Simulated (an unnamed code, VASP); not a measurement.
K3AsOs in VASP and in the unnamed code

```
CELL_PARAMETERS angstrom
4.96341 0.00000 0.00000
0.00000 4.96341 0.00000
0.00000 0.00000 5.02561
ATOMIC_POSITIONS crystal
K 0.50000 0.50000 0.97500
K 0.00000 0.50000 0.48500
K 0.50000 0.00000 0.48500
As 0.50000 0.50000 0.51500
Os 0.00000 0.00000 0.00000
```

Alike in both runs: task single point; functional PBE; k mesh 4 × 4 × 4; occupations gaussian, width 0.1 eV; no spin polarisation.

|  | VASP | unnamed code |
| --- | --- | --- |
| version | VASP 6.6.1 | unnamed code |
| potentials or method | VASP PAW PBE potentials, release 64 (K_sv, As, Os) | scalar-relativistic, plane waves, PAW |
| plane-wave cutoff (eV) | 520 | 420 |
| valence electrons in the cell | 40 | 58 |

The unnamed code gave:

| Property | Result |
| --- | --- |
| gap on the k mesh at the Fermi level (eV) | none |
| pressure (GPa) | 23.4 |
| traceless stress, the component that is largest in VASP (GPa) | 0.57 |
| rms of the force components (eV/Å) | 1.372 |

**Question.** What did VASP give for the same quantities?

**Answer.** gap on the k mesh at the Fermi level (eV): none; pressure (GPa): 23.8; traceless stress, the component that is largest in VASP (GPa): 0.61; rms of the force components (eV/Å): 1.400.

Atom by atom the forces differ by 0.028 eV/Å (rms over components). A gap of «none» marks a metal or a gap that the smearing closes. VASP's potentials hold 40 valence electrons a cell and the unnamed code's 58, so a difference there can come from the potentials and not from the codes.

Neither program's run includes spin-orbit coupling.

Run times:

|  | VASP | unnamed code |
| --- | --- | --- |
| wall time | not given | 6.5 s |
| run on | 1 core | 1 thread |
| processor | Intel Xeon Platinum 8375C (Ice Lake) | virtual AMD Turin (Zen 5) |
| launch command | `mpirun -np 1 vasp_std > vasp.out` | `dft run input.yaml --threads 1 --pin off --max-ram 2560MiB --backend cpu --events-out ev --progress --plain --runs-dir out` |

Each run was timed once on a shared host, so it is rough. A run may also have computed things that aren't shown. The unnamed code was a development build. These times show the scale of the cost.
